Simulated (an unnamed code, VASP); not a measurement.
## Au in VASP and in the unnamed code

```
Au
1.0
    -1.65727    1.60755    1.65727
     1.65727   -1.60755    1.65727
     1.65727    1.60755   -1.65727
Au
1
Direct
  0.00000 0.00000 0.00000
```

Change from the starting cell: strain -0.0300 x Voigt [0, 1, 0, 0, 0, 0], atoms carried along.

Alike in both runs: task single point; functional PBEsol; k mesh 20 × 20 × 20; occupations gaussian, width 0.15 eV; no spin polarisation.

|  | VASP | unnamed code |
| --- | --- | --- |
| version | VASP 6.6.1 | unnamed code |
| potentials or method | VASP PAW PBE potentials, release 64 (Au) | scalar-relativistic, plane waves, PAW |
| plane-wave cutoff (eV) | 520 | 420 |
| valence electrons in the cell | 11 | 19 |

VASP gave:

```
gap on the k mesh at the Fermi level (eV)                     : none
pressure (GPa)                                                : -5.8
traceless stress, the component that is largest in VASP (GPa) : -0.09
```

**Question.** Which values does the unnamed code return?

**Answer.** gap on the k mesh at the Fermi level (eV): none; pressure (GPa): -5.5; traceless stress, the component that is largest in VASP (GPa): -0.09.

VASP's potentials were made for PBE, not for PBEsol. A gap of «none» marks a metal or a gap that the smearing closes. VASP's potentials hold 11 valence electrons a cell and the unnamed code's 19, so a difference there can come from the potentials and not from the codes.

Neither program's run includes spin-orbit coupling.

Run times:

|  | VASP | unnamed code |
| --- | --- | --- |
| wall time | not given | 18 s |
| run on | 1 core | 1 thread |
| processor | Intel Xeon 6975P-C (Granite Rapids) | Intel Xeon at 2.5 GHz (Skylake/Cascade Lake) |
| launch command | `mpirun -np 1 vasp_std > vasp.out` | `dft run input.yaml --threads 1 --pin off --max-ram 2560MiB --backend cpu --events-out ev --progress --plain --runs-dir out` |

Each run was timed once on a shared host, so it is rough. A time includes anything else that the run computed. The unnamed code was a development build. These times show the scale of the cost.
